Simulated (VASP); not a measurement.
# BeS (F-43m) in VASP: a series of runs

Aim: see how the results for BeS move with the level of theory and the settings. Levels: PBE0, PBEsol-based global hybrid with 25 % exact exchange, B3LYP. Tasks: single point.

All numbers are computed with VASP 6.6.1; they aren't measurements. Logs are shortened: lines on timing, memory, paths and dates and some standing lists are left out, and cuts for length are marked.

## 1. The cell of the first run

The structure is cubic, space group F-43m (No. 216). The conventional cell has a = 4.855 Å, b = 4.855 Å, c = 4.855 Å, α = 90.00°, β = 90.00°, γ = 90.00°. S (site symmetry -43m) has 4 Be at 2.10 Å within 2.8 Å. Within 2.8 Å of Be (site symmetry -43m) lie 4 S at 2.10 Å.

## 2. Single point, PBE0

Contents of POSCAR:

```
BeS
1.0
    0.0000000000      2.4273056013      2.4273056013
    2.4273056013      0.0000000000      2.4273056013
    2.4273056013      2.4273056013      0.0000000000
S Be
1 1
Direct
    0.7500000000      0.7500000000      0.7500000000
    0.0000000000      0.0000000000      0.0000000000
```

Contents of INCAR.step1:

```
ALGO = Normal
EDIFF = 1E-5
ENCUT = 520
GGA = PE
ISIF = 2
ISMEAR = -1
LASPH = T
LCHARG = F
LREAL = F
LWAVE = T
NBANDS = 11
NELM = 60
PREC = Accurate
SIGMA = 0.05
```

Contents of INCAR.step2:

```
AEXX = 0.25
ALGO = Normal
EDIFF = 1E-7
ENCUT = 520
GGA = PE
ISIF = 2
ISMEAR = -1
ISTART = 1
LASPH = T
LCHARG = F
LHFCALC = T
LREAL = F
LWAVE = F
NBANDS = 11
NELM = 60
PREC = Accurate
PRECFOCK = Normal
SIGMA = 0.05
```

Contents of KPOINTS:

```
k-points
0
Gamma
  5 5 5
```

Potentials or basis: VASP PAW PBE potentials, release 64 (S, Be).

The run is started by

```bash
$ cat potpaw_PBE.64/S/POTCAR potpaw_PBE.64/Be/POTCAR > POTCAR
$ cp INCAR.step1 INCAR
$ mpirun -np 1 vasp_std > vasp.out
$ cp INCAR.step2 INCAR
$ mpirun -np 1 vasp_std > vasp.out
```

OUTCAR:

```text
AEXX = 0.25
   EDIFF = 1E-7
   ENCUT = 520
   GGA = PE
   ISIF = 2
   ISMEAR = -1
   ISTART = 1
   LASPH = T
   LHFCALC = T
   LREAL = F
   NELM = 60
   PREC = Accurate
   PRECFOCK = Normal

 ion  position               nearest neighbor table
   1  0.750  0.750  0.750-   2 2.10   2 2.10   2 2.10   2 2.10
   2  0.000  0.000  0.000-   1 2.10   1 2.10   1 2.10   1 2.10

  LATTYP: Found a face centered cubic cell.
 ALAT       =     4.8546112026

  Lattice vectors:

 A1 = (   0.0000000000,   2.4273056013,   2.4273056013)
 A2 = (   2.4273056013,   0.0000000000,   2.4273056013)
 A3 = (   2.4273056013,   2.4273056013,   0.0000000000)

Analysis of symmetry for initial positions (statically):
=====================================================================
 Subroutine PRICEL returns:
 Original cell was already a primitive cell.

 Routine SETGRP: Setting up the symmetry group for a
 face centered cubic supercell.

 Subroutine GETGRP returns: Found 24 space group operations
 (whereof 24 operations were pure point group operations)
 out of a pool of 48 trial point group operations.

The static configuration has the point symmetry T_d .

Analysis of symmetry for dynamics (positions and initial velocities):
=====================================================================
 Subroutine PRICEL returns:
 Original cell was already a primitive cell.

 Routine SETGRP: Setting up the symmetry group for a
 face centered cubic supercell.

 Subroutine GETGRP returns: Found 24 space group operations
 (whereof 24 operations were pure point group operations)
 out of a pool of 48 trial point group operations.

The dynamic configuration has the point symmetry T_d .

 Subroutine INISYM returns: Found 24 space group operations
 (whereof 24 operations are pure point group operations),
 and found     1 'primitive' translations

----------------------------------------------------------------------------------------

                                     Primitive cell

  volume of cell :      28.6025

  direct lattice vectors                    reciprocal lattice vectors
     0.000000000  2.427305601  2.427305601    -0.205989720  0.205989720  0.205989720
     2.427305601  0.000000000  2.427305601     0.205989720 -0.205989720  0.205989720
     2.427305601  2.427305601  0.000000000     0.205989720  0.205989720 -0.205989720

  length of vectors
[... 82 lines left out ...]
   ISMEAR =    -1;   SIGMA  =   0.05  broadening in eV -4-tet -1-fermi 0-gaus
   EFERMI_NEDOS =   21; number of points for ismear=-14 and -15
   IALGO  =     38    algorithm
   IMIX   =      1    mixing-type and parameters
     AMIX     =   0.40;   BMIX     =  1.00
     AMIX_MAG =   1.60;   BMIX_MAG =  1.00
  volume/ion in A,a.u.               =      14.30        96.51
  Fermi-wavevector in a.u.,A,eV,Ry     =   1.070624  2.023186 15.595489  1.146236
  Thomas-Fermi vector in A             =   2.206340
   LORBIT       =      0    0 simple, 1 ext, 2 COOP (PROOUT), +10 PAW based schemes
   GGA     = PE    functional components
   LHFCALC =     T    Hartree Fock is set to
   PRECFOCK=normal    Normal, Fast or Accurate (Low or Medium for compatibility)
   ENCUT4O =  -1.0   cutoff for four orbital integrals eV
   NKREDX  =     1    reduce k-point grid by
   NKREDY  =     1    reduce k-point grid by
   NKREDZ  =     1    reduce k-point grid by
   AEXX    =    0.2500 exact exchange contribution
   HFSCREEN=    0.0000 screening length (either q_TF or 0.3 A-1)
   HFSCREENC=   0.0000 screening length for correlation (either q_TF or 0.3 A-1)
   ENCUTFOCK=  -1.0 apply spherical cutoff to Coloumb kernel
   IVDW    =     0    specifies the selected vdW correction
   LEPSILON=     F    determine dielectric tensor
   LRPA    =     F    only Hartree local field effects (RPA)
 non-spin polarized calculation
  energy-cutoff  :      520.00
  volume of cell :       28.60
 maximum number of plane-waves:       785
 NGX is ok and might be reduce to    28

 number of electron       7.9999999 magnetization

 Free energy of the ion-electron system (eV)
  ---------------------------------------------------
  ext. energy  EPLUGINS =         0.00000000
  ---------------------------------------------------
  free energy    TOTEN  =       -11.99407036 eV

  energy without entropy =      -11.99407036  energy(sigma->0) =      -11.99407036

 E-fermi :   4.2065     XC(G=0):  -7.6870

 val. band max:        3.1060251311   @ k =   0.0000   0.0000   0.0000
 cond. band min:       8.2216320220   @ k =   0.4000   0.4000   0.0000
 fundamental gap:      5.1156068909
 Fermi energy:         4.2065098957

 k-point     1 :       0.0000    0.0000    0.0000
  band No.  band energies     occupation
      1     -12.0061      2.00000
      2       3.1060      2.00000
      3       3.1060      2.00000
      4       3.1060      2.00000
      5      10.7367      0.00000
      6      10.7367      0.00000
      7      10.7367      0.00000
      8      10.8894      0.00000
      9      18.1578      0.00000
     10      18.1578      0.00000
     11      20.1156      0.00000
[... 113 lines left out ...]
 k-point    10 :      -0.4000    0.4000    0.2000
  band No.  band energies     occupation
      1      -9.7793      2.00000
      2      -1.9333      2.00000
      3      -0.7542      2.00000
      4       0.2945      2.00000
      5      11.0032      0.00000
      6      12.2775      0.00000
      7      13.3512      0.00000
      8      16.6313      0.00000
      9      17.5377      0.00000
     10      20.2302      0.00000
     11      22.9676      0.00000

------------------------ aborting loop because EDIFF is reached ----------------------------------------

  FORCE on cell =-STRESS in cart. coord.  units (eV):
  Direction    XX          YY          ZZ          XY          YZ          ZX
  --------------------------------------------------------------------------------------
  -------------------------------------------------------------------------------------
  Total       -0.0299948     -0.0299948     -0.0299948      0.0000000      0.0000000      0.0000000
  in kB       -1.6801724     -1.6801724     -1.6801724      0.0000000      0.0000000      0.0000000
  external PRESSURE =      -1.6801724 kB  Pullay stress =       0.0000000 kB

 VOLUME and BASIS-vectors are now :
 -----------------------------------------------------------------------------
  energy-cutoff  :      520.00
  volume of cell :       28.60
      direct lattice vectors                 reciprocal lattice vectors
     0.000000000  2.427305601  2.427305601    -0.205989720  0.205989720  0.205989720
     2.427305601  0.000000000  2.427305601     0.205989720 -0.205989720  0.205989720
     2.427305601  2.427305601  0.000000000     0.205989720  0.205989720 -0.205989720

 POSITION                                       TOTAL-FORCE (eV/Angst)
 -----------------------------------------------------------------------------------
      3.64096      3.64096      3.64096        -0.000000     -0.000000     -0.000000
      0.00000      0.00000      0.00000         0.000000      0.000000      0.000000
 -----------------------------------------------------------------------------------
    total drift:                                0.000000      0.000000      0.000000

  FREE ENERGIE OF THE ION-ELECTRON SYSTEM (eV)
  ---------------------------------------------------
  free  energy   TOTEN  =       -11.9940703637 eV

  energy  without entropy=      -11.9940703636  energy(sigma->0) =      -11.99407036
```

OSZICAR.step1:

```text
N       E                     dE             d eps       ncg     rms          rms(c)
DAV:   1     0.230111834656E+02    0.23011E+02   -0.38670E+03   220   0.625E+02
DAV:   2    -0.858740952655E+01   -0.31599E+02   -0.29531E+02   275   0.113E+02
DAV:   3    -0.101627915424E+02   -0.15754E+01   -0.15717E+01   268   0.262E+01
DAV:   4    -0.101756894793E+02   -0.12898E-01   -0.12896E-01   280   0.271E+00
DAV:   5    -0.101757682733E+02   -0.78794E-04   -0.78794E-04   281   0.209E-01    0.562E+00
DAV:   6    -0.100396845450E+02    0.13608E+00   -0.11867E-01   241   0.165E+00    0.384E+00
DAV:   7    -0.999893838815E+01    0.40746E-01   -0.11792E-01   275   0.181E+00    0.101E+00
DAV:   8    -0.100001907420E+02   -0.12524E-02   -0.68195E-03   272   0.423E-01    0.146E-01
DAV:   9    -0.100002887045E+02   -0.97962E-04   -0.51319E-04   271   0.144E-01    0.289E-02
DAV:  10    -0.100003310739E+02   -0.42369E-04   -0.75007E-05   259   0.483E-02    0.101E-02
DAV:  11    -0.100003372627E+02   -0.61888E-05   -0.18227E-05   261   0.224E-02
   1 F= -.10000337E+02 E0= -.10000337E+02  d E =-.265235E-10
```

It took 2.5 min on 1 thread of AMD EPYC 7R13 (Zen 3), shared host; peak memory 0.12 GiB.

What came out:

* Free energy: -11.9941 eV
* Pressure: -0.2 GPa
* Band gap on the k mesh: 5.12 eV (least direct gap 7.63 eV)

Caveat: the k points lie up to 0.45 Å⁻¹ apart; the PAW data sets were made with another functional, which shifts forces and pressure a little; an odd mesh through Γ misses points on the zone boundary, where band edges can lie.

## 3. Single point, PBEsol-based global hybrid with 25 % exact exchange

This run uses another cell than the first one, of 14.09 Å³/atom.

Contents of POSCAR:

```
BeS
1.0
    0.0000000000      2.4150834315      2.4150834315
    2.4150834315      0.0000000000      2.4150834315
    2.4150834315      2.4150834315      0.0000000000
S Be
1 1
Direct
    0.7500000000      0.7500000000      0.7500000000
    0.0000000000      0.0000000000      0.0000000000
```

Contents of INCAR.step1:

```
SYSTEM = BeS
  ALGO = Normal
  EDIFF = 1E-5
  ENCUT = 520
  GGA = PE
  ISIF = 2
  ISMEAR = -1
  LASPH = .TRUE.
  LCHARG = .FALSE.
  LREAL = .FALSE.
  LWAVE = .TRUE.
  NBANDS = 11
  NELM = 80
  PREC = Accurate
  SIGMA = 0.05
```

Contents of INCAR.step2:

```
SYSTEM = BeS
  AEXX = 0.25
  ALGO = Normal
  EDIFF = 1E-7
  ENCUT = 520
  GGA = PS
  ISIF = 2
  ISMEAR = -1
  ISTART = 1
  LASPH = .TRUE.
  LCHARG = .FALSE.
  LHFCALC = .TRUE.
  LREAL = .FALSE.
  LWAVE = .FALSE.
  NBANDS = 11
  NELM = 80
  PREC = Accurate
  PRECFOCK = Normal
  SIGMA = 0.05
```

Contents of KPOINTS:

```
k-points
0
G
  5 5 5
  0 0 0
```

Potentials or basis: VASP PAW PBE potentials, release 64 (S, Be).

The run is started by

```bash
$ cat potpaw_PBE.64/S/POTCAR potpaw_PBE.64/Be/POTCAR > POTCAR
$ cp INCAR.step1 INCAR
$ mpirun -np 1 vasp_std > vasp.out
$ cp INCAR.step2 INCAR
$ mpirun -np 1 vasp_std > vasp.out
```

Run time: 2.2 min. Hardware: 1 thread of AMD EPYC 7R13 (Zen 3), shared host; peak memory 0.12 GiB.

The run converged. Its results:

| Property | Result |
| --- | --- |
| Free energy | -12.3966 eV |
| Pressure | -0.1 GPa |
| Band gap on the k mesh | 4.96 eV (least direct gap 7.58 eV) |

Levels at points of the mesh, in eV from the valence-band top:
| k point | band 1 | band 2 | band 3 | band 4 | band 5 | band 6 | band 7 | band 8 |
| --- | --- | --- | --- | --- | --- | --- | --- | --- |
| (0.00, 0.00, 0.00) | -15.24 | 0.00 | 0.00 | 0.00 | 7.58 | 7.58 | 7.58 | 7.78 |

Caveat: the k points lie up to 0.45 Å⁻¹ apart; the PAW data sets were made with another functional, which shifts forces and pressure a little; an odd mesh through Γ misses points on the zone boundary, where band edges can lie.

## 4. Single point, B3LYP

This run uses another cell than the first one, of 14.26 Å³/atom.

Contents of POSCAR:

```
BeS
1.0
    0.0000000000      2.4250000000      2.4250000000
    2.4250000000      0.0000000000      2.4250000000
    2.4250000000      2.4250000000      0.0000000000
S Be
1 1
Direct
    0.7500000000      0.7500000000      0.7500000000
    0.0000000000      0.0000000000      0.0000000000
```

Contents of INCAR.step1:

```
SYSTEM = BeS
PREC     = Accurate       ! precision mode
ENCUT    = 520            ! plane-wave cutoff, eV
EDIFF    = 1E-5           ! SCF threshold, eV
ISMEAR   = -1             ! smearing method
SIGMA    = 0.05           ! smearing width, eV
LREAL    = .False.        ! projectors in reciprocal space
LASPH    = .True.         ! aspherical terms in the spheres
NELM     = 60             ! most SCF steps
ALGO     = Normal         ! electronic algorithm
ISIF     = 2              ! what is computed and relaxed
LWAVE    = .True.         ! write WAVECAR
LCHARG   = .False.        ! write CHGCAR
NBANDS   = 11             ! bands
GGA      = PE             ! functional
```

Contents of INCAR.step2:

```
SYSTEM = BeS
PREC     = Accurate       ! precision mode
ENCUT    = 520            ! plane-wave cutoff, eV
EDIFF    = 1E-6           ! SCF threshold, eV
ISMEAR   = -1             ! smearing method
SIGMA    = 0.05           ! smearing width, eV
LREAL    = .False.        ! projectors in reciprocal space
LASPH    = .True.         ! aspherical terms in the spheres
NELM     = 60             ! most SCF steps
ALGO     = Normal         ! electronic algorithm
ISIF     = 2              ! what is computed and relaxed
LWAVE    = .False.        ! write WAVECAR
LCHARG   = .False.        ! write CHGCAR
GGA      = B3             ! functional
LHFCALC  = .True.         ! exact exchange
AEXX     = 0.2            ! exact-exchange fraction
AGGAX    = 0.72         
AGGAC    = 0.81         
ALDAC    = 0.19         
PRECFOCK = Normal       
NBANDS   = 11             ! bands
ISTART   = 1
```

Contents of KPOINTS:

```
regular mesh
0
Gamma
  5 5 5
  0 0 0
```

The run is started by

```bash
$ cat potpaw_PBE.64/S/POTCAR potpaw_PBE.64/Be/POTCAR > POTCAR
$ cp INCAR.step1 INCAR
$ mpirun -np 1 vasp_std > vasp.out
$ cp INCAR.step2 INCAR
$ mpirun -np 1 vasp_std > vasp.out
```

Wall time 1.8 min (1 thread of AMD EPYC 7R13 (Zen 3), shared host); peak memory 0.12 GiB.

The run converged. Its results:

* Free energy: -10.9520 eV
* Pressure: 2.6 GPa
* Band gap on the k mesh: 5.05 eV (least direct gap 7.36 eV)

Levels at points of the mesh, in eV from the valence-band top:
```
           k point  band 1  band 2  band 3  band 4  band 5  band 6  band 7  band 8  band 9
(0.00, 0.00, 0.00)  -14.75    0.00    0.00    0.00    7.36    7.36    7.36    7.68   14.76
```

Caveat: the k points lie up to 0.45 Å⁻¹ apart; the PAW data sets were made with another functional, which shifts forces and pressure a little; an odd mesh through Γ misses points on the zone boundary, where band edges can lie.

## 5. The runs side by side

```tsv
level	cell	share of exact exchange	gap on the mesh (eV)	pressure (GPa)
PBE0	a = 3.433 Å, angles 60.0°, 2 atoms	0.25	5.12	-0.2
PBEsol-based global hybrid with 25 % exact exchange	a = 3.415 Å, angles 60.0°, 2 atoms	0.25	4.96	-0.1
B3LYP	a = 3.429 Å, angles 60.0°, 2 atoms	0.2	5.05	2.6
```

Alike in all rows: task single point; potentials or basis VASP PAW PBE potentials, release 64 (S, Be); no spin polarisation; k mesh 5 × 5 × 5; cutoff (eV) 520; smearing fermi-dirac 0.05 eV.

Caveats: all runs use coarse meshes; the PAW data sets were made with another functional, which shifts forces and pressure a little; an odd mesh through Γ misses points on the zone boundary, where band edges can lie.

Total energies depend on the potentials used, so only differences within one code and one set of settings carry meaning.
